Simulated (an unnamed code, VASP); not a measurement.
## One calculation of Si2Ge3, two programs

```xyz
10
Lattice="0.0000 5.1998 5.1998 5.1998 0.0000 5.1998 5.1998 5.1998 0.0000" Properties=species:S:1:pos:R:3 pbc="T T T"
Si    6.4997    6.4997    6.4997
Si    3.8998    3.8998    6.4997
Si    3.8998    6.4997    3.8998
Si    6.4997    3.8998    3.8998
Ge    1.2999    1.2999    1.2999
Ge    3.8998    3.8998    1.2999
Ge    3.8998    1.2999    3.8998
Ge    1.2999    3.8998    3.8998
Ge    2.5999    2.5999    2.5999
Ge    0.0000    0.0000    0.0000
```

Alike in both runs: functional PBE; k mesh 6 × 6 × 6; occupations gaussian, width 0.1 eV; no spin polarisation.

The unnamed code relaxed the structure, and its values are those at the end. VASP's run is a single point on that final structure, the one shown.

|  | VASP | unnamed code |
| --- | --- | --- |
| version | VASP 6.6.1 | unnamed code |
| potentials or method | VASP PAW PBE potentials, release 64 (Si, Ge_d) | scalar-relativistic, plane waves, PAW |
| plane-wave cutoff (eV) | 520 | 420 |
| valence electrons in the cell | 100 | 100 |

```csv
,VASP,unnamed code,unnamed code less VASP
gap on the k mesh at the Fermi level (eV),none,none,-
pressure (GPa),-0.1,0.0,+0.07
```

A gap of «none» marks a metal or a gap that the smearing closes. The functional is the same, so the differences come from potentials, cutoffs and numerics.

Cost of the runs:

|  | unnamed code | VASP |
| --- | --- | --- |
| wall time | 66 s | not given |
| run on | 1 thread | 1 core |
| processor | Arm Neoverse V2 | AMD EPYC 9R14 (Zen 4) |
| launch command | `dft run input.yaml --threads 1 --pin off --max-ram 2560MiB --backend cpu --events-out ev --progress --plain --runs-dir out` | `mpirun -np 1 vasp_std > vasp.out` |

Each run was timed once on a shared host, so it is rough. The unnamed code's time covers its whole relaxation, of 4 steps. The unnamed code was a development build. These times show the scale of the cost.
